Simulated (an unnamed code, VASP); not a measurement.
## Two plane-wave programs on Cd

File INCAR:

```
ALGO = Normal
EDIFF = 1E-6
ENCUT = 520
ISIF = 2
ISMEAR = -1
LASPH = True
LCHARG = True
LELF = True
LREAL = False
LVHAR = True
LWAVE = False
NBANDS = 19
NELM = 100
PREC = Accurate
SIGMA = 0.1
```

KPOINTS

```
k-points
0
Gamma
  13 13 6
```

File POSCAR:

```
Cd
1.0
    2.8818641727      0.0000000000      0.0000000000
   -1.4409320863      2.4957675838      0.0000000000
    0.0000000000      0.0000000000      5.6383707528
Cd
2
Direct
    0.3333333333      0.6666666667      0.2500000000
    0.6666666667      0.3333333333      0.7500000000
```

Input for the unnamed code:

```yaml
crystal:
  lattice:
    - [2.8818641727, 0.0, 0.0]
    - [-1.4409320863, 2.4957675838, 0.0]
    - [0.0, 0.0, 5.6383707528]
  atoms:
    - { symbol: Cd, position: [0.3333333333, 0.6666666667, 0.25] }
    - { symbol: Cd, position: [0.6666666667, 0.3333333333, 0.75] }
hamiltonian:
  xc: lda
  pseudopotentials:
    kind: paw
    paw:
      Cd: "pseudopotentials/Cd.paw"
basis:
  ecutwfc: 420
  fft_grid_basis: typed
kpoints:
  mp_grid: { grid: [13, 13, 6], shift: [0, 0, 0] }
magnetization:
  spin_polarized: false
scf:
  occupations: { method: fermi_dirac, width: 0.1 }
  lower_state_search: "off"
output:
  stress: true
```

Alike in both runs: task single point; functional LDA; k mesh 13 × 13 × 6; occupations fermi-dirac, width 0.1 eV; no spin polarisation.

```csv
,VASP,unnamed code
version,VASP 6.6.1,unnamed code
potentials or method,"VASP PAW LDA potentials, release 64 (Cd), cutoff 520 eV","plane waves (420 eV) with PAW, scalar-relativistic"
valence electrons in the cell,24,40
```

The unnamed code gave:

| Property | Result |
| --- | --- |
| pressure (GPa) | 0.1 |
| traceless stress, the component that is largest in VASP (GPa) | -1.90 |

Which values does VASP return?

Pressure (GPa): 0.8; traceless stress, the component that is largest in VASP (GPa): -2.29.

LDA's correlation is that of Perdew and Zunger in VASP and of Perdew and Wang (1992) in the unnamed code. VASP's potentials hold 24 valence electrons a cell and the unnamed code's 40, so a difference there can come from the potentials and not from the codes.

How long it took:

|  | unnamed code | VASP |
| --- | --- | --- |
| wall time | 2.6 s | not given |
| run on | 2 threads | 1 core |
| processor | Intel Xeon Platinum 8375C (Ice Lake) | Intel Xeon Platinum 8259CL (Skylake/Cascade Lake) |
| launch command | `dft run input.yaml --threads 2 --pin off --max-ram 5120MiB --backend cpu --events-out ev --progress --plain --runs-dir out` | `mpirun -np 1 vasp_std > vasp.out` |

Each run was timed once on a host shared with other jobs, which can slow it. A time includes anything else that the run computed. The unnamed code was a development build. These times show the scale of the cost.
